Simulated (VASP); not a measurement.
# HfB (Imm2) in VASP: further runs

Runs on HfB. Level: PBE. Tasks: single point.

All numbers are computed with VASP 6.6.1; they aren't measurements. Logs are shortened: lines on timing, memory, paths and dates and some standing lists are left out, and cuts for length are marked.

### 1 The cell of the first run

The structure is orthorhombic, space group Imm2 (No. 44). Conventional cell: a = 3.267 Å, b = 4.620 Å, c = 3.267 Å, α = 90.00°, β = 90.00°, γ = 90.00°. Within 3.0 Å of Hf (site symmetry mm2) lie 6 B at 2.29 to 2.33 Å. Within 3.0 Å of B (site symmetry mm2) lie 6 Hf at 2.29 to 2.33 Å.

### 2 Single point, PBE

The input, INCAR:

```
SYSTEM = HfB
ALGO = Normal ; EDIFF = 1E-6
ENCUT = 520 ; GGA = PE
ISIF = 2 ; ISMEAR = 1
LASPH = .TRUE. ; LCHARG = .FALSE.
LREAL = .FALSE. ; LWAVE = .FALSE.
NBANDS = 14 ; NELM = 60
PREC = Accurate ; SIGMA = 0.1
```

The input, KPOINTS:

```
k-points
0
G
  6 6 6
  0 0 0
```

The input, POSCAR:

```
HfB
1.0
    0.0000000000      2.3100000000      2.3100000000
    2.3100000000      0.0000000000      2.3100000000
    2.3100000000      2.3100000000      0.0000000000
Hf B
1 1
Direct
    0.5000000000      0.5000000000      0.5100000000
    0.0000000000      0.0000000000      0.0000000000
```

Potentials or basis: VASP PAW PBE potentials, release 64 (Hf_pv, B).

Started as:

```
$ cat potpaw_PBE.64/Hf_pv/POTCAR potpaw_PBE.64/B/POTCAR > POTCAR
$ mpirun -np 1 vasp_std > vasp.out
```

OUTCAR:

```text
SYSTEM = HfB
   EDIFF = 1E-6
   ENCUT = 520
   GGA = PE
   ISIF = 2
   ISMEAR = 1
   LASPH = .TRUE.
   LREAL = .FALSE.
   NELM = 60
   PREC = Accurate

 ion  position               nearest neighbor table
   1  0.500  0.500  0.510-   2 2.29   2 2.29   2 2.31   2 2.31   2 2.33   2 2.33
   2  0.000  0.000  0.000-   1 2.29   1 2.29   1 2.31   1 2.31   1 2.33   1 2.33

  LATTYP: Found a face centered cubic cell.
 ALAT       =     4.6200000000

  Lattice vectors:

 A1 = (   0.0000000000,   2.3100000000,   2.3100000000)
 A2 = (   2.3100000000,   0.0000000000,   2.3100000000)
 A3 = (   2.3100000000,   2.3100000000,   0.0000000000)

Analysis of symmetry for initial positions (statically):
=====================================================================
 Subroutine PRICEL returns:
 Original cell was already a primitive cell.

 Routine SETGRP: Setting up the symmetry group for a
 face centered cubic supercell.

 Subroutine GETGRP returns: Found  4 space group operations
 (whereof  4 operations were pure point group operations)
 out of a pool of 48 trial point group operations.

The static configuration has the point symmetry C_2v.

Analysis of symmetry for dynamics (positions and initial velocities):
=====================================================================
 Subroutine PRICEL returns:
 Original cell was already a primitive cell.

 Routine SETGRP: Setting up the symmetry group for a
 face centered cubic supercell.

 Subroutine GETGRP returns: Found  4 space group operations
 (whereof  4 operations were pure point group operations)
 out of a pool of 48 trial point group operations.

The dynamic configuration has the point symmetry C_2v.

 Subroutine INISYM returns: Found  4 space group operations
 (whereof  4 operations are pure point group operations),
 and found     1 'primitive' translations

----------------------------------------------------------------------------------------

                                     Primitive cell

  volume of cell :      24.6528

  direct lattice vectors                    reciprocal lattice vectors
     0.000000000  2.310000000  2.310000000    -0.216450216  0.216450216  0.216450216
     2.310000000  0.000000000  2.310000000     0.216450216 -0.216450216  0.216450216
     2.310000000  2.310000000  0.000000000     0.216450216  0.216450216 -0.216450216

  length of vectors
     3.266833329  3.266833329  3.266833329     0.374902772  0.374902772  0.374902772

  position of ions in fractional coordinates (direct lattice)
     0.500000000  0.500000000  0.510000000
     0.000000000  0.000000000  0.000000000

  ion indices of the primitive-cell ions
   primitive index   ion index
                 1           1
                 2           2

----------------------------------------------------------------------------------------

 KPOINTS: k-points

Automatic generation of k-mesh.
 Grid dimensions read from file:
 generate k-points for:    6    6    6

 Generating k-lattice:

  Cartesian coordinates                     Fractional coordinates (reciprocal lattice)
    -0.036075036  0.036075036  0.036075036     0.166666667  0.000000000  0.000000000
     0.036075036 -0.036075036  0.036075036     0.000000000  0.166666667  0.000000000
     0.036075036  0.036075036 -0.036075036     0.000000000  0.000000000  0.166666667

  Length of vectors
     0.062483795  0.062483795  0.062483795

  Shift w.r.t. Gamma in fractional coordinates (k-lattice)
     0.000000000  0.000000000  0.000000000

 Subroutine IBZKPT returns following result:
 ===========================================

 Found     46 irreducible k-points:

 Following reciprocal coordinates:
            Coordinates               Weight
  0.000000  0.000000  0.000000      1.000000
  0.166667  0.000000  0.000000      4.000000
  0.000000  0.000000  0.166667      4.000000
  0.333333  0.000000  0.000000      4.000000
  0.000000  0.000000  0.333333      4.000000
  0.500000  0.000000  0.000000      2.000000
[... 16 lines left out ...]
  0.000000 -0.166667  0.166667      8.000000
  0.166667  0.166667  0.333333      2.000000
 [... further k-points ...]
   k-points           NKPTS =     46   k-points in BZ     NKDIM =     46   number of bands    NBANDS=     14
   number of dos      NEDOS =    301   number of ions     NIONS =      2
   total plane-waves  NPLWV =  13824
   dimension x,y,z NGX =    24 NGY =   24 NGZ =   24
   dimension x,y,z NGXF=    48 NGYF=   48 NGZF=   48
   ions per type =               1   1
   NGX,Y,Z   is equivalent  to a cutoff of  12.21, 12.21, 12.21 a.u.
   NGXF,Y,Z  is equivalent  to a cutoff of  24.43, 24.43, 24.43 a.u.
 SYSTEM =  HfB
   PREC   = accura    normal or accurate (medium, high low for compatibility)
   ISTART =      0    job   : 0-new  1-cont  2-samecut
   ICHARG =      2    charge: 1-file 2-atom 10-const
   ISPIN  =      1    spin polarized calculation?
   LNONCOLLINEAR =      F non collinear calculations
   LSORBIT =      F    spin-orbit coupling
   LASPH  =      T    aspherical Exc in radial PAW
   ENCUT  =  520.0 eV  38.22 Ry    6.18 a.u.   6.07  6.07  6.07*2*pi/ulx,y,z
   NELM   =     60;   NELMIN=  2; NELMDL= -5     # of ELM steps
   EDIFF  = 0.1E-05   stopping-criterion for ELM
   LREAL  =      F    real-space projection
   EDIFFG = 0.1E-04   stopping-criterion for IOM
   NSW    =      0    number of steps for IOM
   IBRION =     -1    ionic relax: 0-MD 1-quasi-New 2-CG
   NFREE  =      0    steps in history (QN), initial steepest desc. (CG)
   ISIF   =      2    stress and relaxation
   ISYM   =      2    0-nonsym 1-usesym 2-fastsym
   POTIM  = 0.5000    time-step for ionic-motion
   TEBEG  =    0.0;   TEEND  =   0.0 temperature during run
   PSTRESS=    0.0 pullay stress
   NELECT =      13.0000    total number of electrons
   NUPDOWN=      -1.0000    fix difference up-down
   EMIN   =  10.00;   EMAX   =-10.00  energy-range for DOS
   EFERMI =   0.00;   METHOD = LEGACY
   ISMEAR =     1;   SIGMA  =   0.10  broadening in eV -4-tet -1-fermi 0-gaus
   EFERMI_NEDOS =   21; number of points for ismear=-14 and -15
   IALGO  =     38    algorithm
   IMIX   =      4    mixing-type and parameters
     AMIX     =   0.40;   BMIX     =  1.00
     AMIX_MAG =   1.60;   BMIX_MAG =  1.00
  volume/ion in A,a.u.               =      12.33        83.18
  Fermi-wavevector in a.u.,A,eV,Ry     =   1.322617  2.499383 23.800871  1.749315
  Thomas-Fermi vector in A             =   2.452285
   LORBIT       =      0    0 simple, 1 ext, 2 COOP (PROOUT), +10 PAW based schemes
   GGA     = PE    functional components
   LHFCALC =     F    Hartree Fock is set to
   AEXX    =    0.0000 exact exchange contribution
   IVDW    =     0    specifies the selected vdW correction
   LEPSILON=     F    determine dielectric tensor
   LRPA    =     F    only Hartree local field effects (RPA)
 non-spin polarized calculation
 Methfessel and Paxton  Order N= 1 SIGMA  =   0.10
  energy-cutoff  :      520.00
  volume of cell :       24.65
 maximum number of plane-waves:       680
   NGX = 13   NGY = 13   NGZ = 13

 number of electron      13.0000000 magnetization

 Free energy of the ion-electron system (eV)
  ---------------------------------------------------
  ext. energy  EPLUGINS =         0.00000000
  ---------------------------------------------------
  free energy    TOTEN  =       -17.16264527 eV

  energy without entropy =      -17.16092653  energy(sigma->0) =      -17.16207236

 E-fermi :   4.8968     XC(G=0): -12.3040

 val. band max:        4.8965104481   @ k =   0.1667  -0.3333  -0.1667
 cond. band min:       4.8996450123   @ k =   0.5000   0.3333   0.1667
 fundamental gap:      0.0031345642
 Fermi energy:         4.8968380174

 k-point     1 :       0.0000    0.0000    0.0000
  band No.  band energies     occupation
      1     -23.1761      2.00000
      2     -23.1757      2.00000
      3     -23.1757      2.00000
      4      -4.4484      2.00000
      5       7.3033      0.00000
      6       7.3044      0.00000
      7       7.3258      0.00000
      8       8.9400      0.00000
      9       9.0458      0.00000
     10       9.1055      0.00000
     11       9.4151      0.00000
     12       9.4952      0.00000
     13      16.8017      0.00000
     14      18.1308      0.00000

 k-point     2 :       0.1667    0.0000    0.0000
  band No.  band energies     occupation
      1     -23.3688      2.00000
      2     -23.1955      2.00000
      3     -23.1953      2.00000
      4      -3.6718      2.00000
      5       5.3897     -0.00000
      6       6.0845     -0.00000
      7       6.1023     -0.00000
      8       8.3537      0.00000
      9       8.3546      0.00000
     10       9.8734      0.00000
     11      12.9110      0.00000
     12      12.9297      0.00000
     13      18.6238      0.00000
     14      18.8879      0.00000

 k-point     3 :       0.0000    0.0000    0.1667
  band No.  band energies     occupation
      1     -23.3685      2.00000
      2     -23.1958      2.00000
      3     -23.1953      2.00000
      4      -3.6720      2.00000
      5       5.3961     -0.00000
      6       6.0830     -0.00000
      7       6.0864     -0.00000
      8       8.3529      0.00000
      9       8.3607      0.00000
     10       9.8901      0.00000
     11      12.9141      0.00000
     12      12.9148      0.00000
     13      18.6254      0.00000
     14      18.8892      0.00000

 k-point     4 :       0.3333    0.0000    0.0000
  band No.  band energies     occupation
      1     -23.7337      2.00000
      2     -23.2345      2.00000
      3     -23.2343      2.00000
      4      -1.7537      2.00000
      5       2.9165      2.00000
      6       4.3538      2.00000
      7       4.3595      2.00000
      8      10.1889      0.00000
      9      10.1905      0.00000
     10      10.8345      0.00000
     11      16.8854      0.00000
     12      16.9648      0.00000
     13      17.0926      0.00000
     14      20.2956      0.00000

 k-point     5 :       0.0000    0.0000    0.3333
  band No.  band energies     occupation
      1     -23.7332      2.00000
      2     -23.2347      2.00000
      3     -23.2343      2.00000
      4      -1.7547      2.00000
      5       2.9181      2.00000
      6       4.3508      2.00000
      7       4.3529      2.00000
      8      10.1918      0.00000
      9      10.1942      0.00000
     10      10.8416      0.00000
     11      16.9254      0.00000
[... 276 lines left out ...]
 k-point    22 :      -0.1667    0.1667    0.0000
  band No.  band energies     occupation
      1     -23.5427      2.00000
      2     -23.3167      2.00000
      3     -23.2021      2.00000
      4      -2.5235      2.00000
      5       3.9898      2.00000
      6       4.7803      2.06975
      7       4.8339      1.86591
      8       8.4797      0.00000
      9      10.5719      0.00000
     10      11.1915      0.00000
     11      12.9131      0.00000
     12      16.7350      0.00000
     13      18.6112      0.00000
     14      20.2972      0.00000

 k-point    23 :       0.0000   -0.1667    0.1667
  band No.  band energies     occupation
      1     -23.5422      2.00000
      2     -23.3168      2.00000
      3     -23.2022      2.00000
      4      -2.5240      2.00000
      5       3.9832      2.00000
      6       4.7905      2.06103
      7       4.8292      1.90280
      8       8.4840      0.00000
      9      10.5655      0.00000
     10      11.1730      0.00000
     11      12.9418      0.00000
     12      16.7376      0.00000
     13      18.6088      0.00000
     14      20.2971      0.00000

 k-point    24 :       0.1667    0.1667    0.3333
  band No.  band energies     occupation
      1     -23.5420      2.00000
      2     -23.3167      2.00000
      3     -23.2025      2.00000
      4      -2.5242      2.00000
      5       3.9879      2.00000
      6       4.7802      2.06980
      7       4.8261      1.92502
      8       8.4859      0.00000
      9      10.5816      0.00000
     10      11.1833      0.00000
     11      12.9225      0.00000
     12      16.7413      0.00000
     13      18.6107      0.00000
     14      20.2972      0.00000

 [... further k-points ...]
[... 5 lines left out ...]
  --------------------------------------------------------------------------------------
  -------------------------------------------------------------------------------------
  Total        4.7290360      4.7290360      4.7016127     -0.0153325      0.0000000      0.0000000
  in kB      307.3387104    307.3387104    305.5564790     -0.9964579      0.0000000      0.0000000
  external PRESSURE =     306.7446332 kB  Pullay stress =       0.0000000 kB

 VOLUME and BASIS-vectors are now :
 -----------------------------------------------------------------------------
  energy-cutoff  :      520.00
  volume of cell :       24.65
      direct lattice vectors                 reciprocal lattice vectors
     0.000000000  2.310000000  2.310000000    -0.216450216  0.216450216  0.216450216
     2.310000000  0.000000000  2.310000000     0.216450216 -0.216450216  0.216450216
     2.310000000  2.310000000  0.000000000     0.216450216  0.216450216 -0.216450216

 POSITION                                       TOTAL-FORCE (eV/Angst)
 -----------------------------------------------------------------------------------
      2.33310      2.33310      2.31000        -0.271886     -0.271886     -0.000000
      0.00000      0.00000      0.00000         0.271886      0.271886      0.000000
 -----------------------------------------------------------------------------------
    total drift:                               -0.000022     -0.000022      0.000000

  FREE ENERGIE OF THE ION-ELECTRON SYSTEM (eV)
  ---------------------------------------------------
  free  energy   TOTEN  =       -17.1626452681 eV

  energy  without entropy=      -17.1609265305  energy(sigma->0) =      -17.16207236
```

It took 6.2 s on 1 thread of Intel Xeon Platinum 8488C (Sapphire Rapids), shared host; peak memory 0.14 GiB.

What came out:

| Quantity | Value |
| --- | --- |
| Free energy | -17.1626 eV |
| Pressure | 30.7 GPa |
| Largest force | 0.385 eV/Å |

Forces in eV/Å, atoms in the order of the input:
```
Hf  -0.272 -0.272  0.000
B    0.272  0.272  0.000
```

Stress tensor (GPa, compression positive):
```
30.73 -0.10  0.00
-0.10 30.73  0.00
 0.00  0.00 30.56
```

Caveat: the k points lie up to 0.39 Å⁻¹ apart; spin-orbit coupling is left out, which moves the levels of the heavy elements.

### 3 Single point, PBE

The input, INCAR:

```
SYSTEM = HfB
  PREC = Accurate
  ENCUT = 520
  EDIFF = 1E-6
  ISMEAR = 1
  SIGMA = 0.1
  LREAL = .False.
  LASPH = .True.
  NELM = 60
  ALGO = Normal
  ISIF = 2
  LWAVE = .False.
  LCHARG = .False.
  GGA = PE
  NBANDS = 14
```

The input, KPOINTS:

```
Automatic mesh
0
Gamma
  6 6 6
  0 0 0
```

Changes to POSCAR since step 2:

```diff
@@ -8,3 +8,3 @@
 Direct
-    0.5000000000      0.5000000000      0.5100000000
+    0.5000000000      0.5000000000      0.5150000000
     0.0000000000      0.0000000000      0.0000000000
```

Potentials or basis: VASP PAW PBE potentials, release 64 (Hf_pv, B).

Started as:

```
$ cat potpaw_PBE.64/Hf_pv/POTCAR potpaw_PBE.64/B/POTCAR > POTCAR
$ mpirun -np 1 vasp_std > vasp.out
```

It took 6.6 s on 1 thread of Intel Xeon Platinum 8488C (Sapphire Rapids), shared host; peak memory 0.15 GiB.

The run converged. Its results:

| Item | Value |
| --- | --- |
| Free energy | -17.1548 eV |
| Pressure | 30.8 GPa |
| Largest force | 0.579 eV/Å |

Forces on the atoms (eV/Å):
```
Hf  -0.409 -0.409  0.000
B    0.409  0.409  0.000
```

Stress tensor (GPa, compression positive):
```
30.91 -0.22  0.00
-0.22 30.91  0.00
 0.00  0.00 30.50
```

Levels at points of the mesh, in eV from the Fermi level:
```csv
k point,band 4,band 5,band 6,band 7,band 8,band 9,band 10,band 11
"(0.00, 0.00, 0.00)",-9.35,2.37,2.38,2.42,3.93,4.12,4.24,4.58
"(0.50, 0.00, 0.00)",-4.79,-3.84,-1.15,-1.14,6.76,6.76,7.81,8.66
"(0.00, 0.00, 0.50)",-4.81,-3.83,-1.15,-1.15,6.76,6.77,7.82,8.68
"(0.50, 0.50, 0.00)",-6.51,-0.90,-0.69,2.58,2.63,6.49,8.14,8.14
"(0.00, 0.50, 0.50)",-6.51,-0.89,-0.68,2.59,2.61,6.48,8.13,8.14
```

Caveat: the k points lie up to 0.39 Å⁻¹ apart; spin-orbit coupling is left out, which moves the levels of the heavy elements.
